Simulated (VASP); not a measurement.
Runs of VASP 6.6.1 on HfPbO3. The structure is that of space group Pm-3m (No. 221), or close to it. The cells are those of the table. 

```tsv
task	level	cell	gap on the mesh (eV)	pressure (GPa)	relaxed volume (Å³/atom)
relaxation of cell and atoms	PBEsol+D3(BJ)	relaxed from a = 4.155 Å, 5 atoms	3.05	0.0	13.63
single point	PBEsol+D3(BJ)	a = 4.097 Å, 5 atoms	3.01	-1.7	-
relaxation of cell and atoms	PBEsol	relaxed from a = 4.155 Å, 5 atoms	2.99	0.0	(a)
single point	BLYP+D3(BJ)	a = 4.155 Å, 5 atoms	3.02	(b)	-
relaxation of cell and atoms	BLYP+D3(BJ)	relaxed from a = 4.155 Å, 5 atoms	3.05	0.0	14.25
```

Alike in all rows: potentials or basis VASP PAW PBE potentials, release 64 (Hf_pv, Pb_d, O); no spin polarisation; k mesh 5 × 5 × 5; cutoff (eV) 600; smearing gaussian 0.01 eV.

Question: Fill in the values left out.

Answer: (a) 13.85; (b) -1.2.

Caveats: the PAW data sets were made with another functional, which shifts forces and pressure a little; spin-orbit coupling is left out, which moves the levels of the heavy elements; an odd mesh through Γ misses points on the zone boundary, where band edges can lie.

A k mesh can miss the band edges, and the runs leave out spin-orbit coupling on Hf, Pb.

Wall times with 5 atoms in the input: PBEsol+D3(BJ) single point, 38 s; BLYP+D3(BJ) single point, 45 s; PBEsol cell relaxation, 2 min; PBEsol+D3(BJ) cell relaxation, 2.4 min; BLYP+D3(BJ) cell relaxation, 3 min. They ran on one MPI rank of Intel Xeon (Emerald Rapids) or Intel Xeon 8481C. Each time covers all that its run computed. The hosts were shared, so the times are rough.
